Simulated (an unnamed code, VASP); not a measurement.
## Two plane-wave programs on EuS

```
Eu S
1.0
     0.00000    2.95851    2.95851
     2.95851    0.00000    2.95851
     2.95851    2.95851    0.00000
Eu S
1 1
Direct
  0.00000 0.00000 0.00000
  0.50000 0.50000 0.50000
```

Change from the starting cell: volume scaled by 0.98, PAW files.

Alike in both runs: task electric field gradients; functional PBE; k mesh 10 × 10 × 10; occupations fermi-dirac, width 0.05 eV; collinear spin.

```csv
,VASP,unnamed code
version,VASP 6.6.1,unnamed code
potentials or method,"VASP PAW PBE potentials, release 64 (Eu, S)","PAW with the unnamed code's default frozen-core files, scalar-relativistic"
plane-wave cutoff (eV),520,420
valence electrons in the cell,23,23
```

```tsv
	VASP	unnamed code	unnamed code less VASP
pressure (GPa)	-2.0	-1.6	+0.32
net moment per atom (μB)	3.49	3.49	+0.003
size of the moment on the site where the two differ most (μB)	6.58	6.75	+0.166
```

Site moments also hang on the region over which each program counts them.

Spin-orbit coupling is off throughout.

Run times:

- unnamed code: 13 s of wall time on 1 thread (processor not recorded), started by `dft run input.yaml --threads 1 --pin off --max-ram 3072MiB --backend cpu --events-out ev --progress --plain --runs-dir out`.

Each time is that of a single run on a shared host, so it is rough. A time includes anything else that the run computed. The unnamed code was a development build.
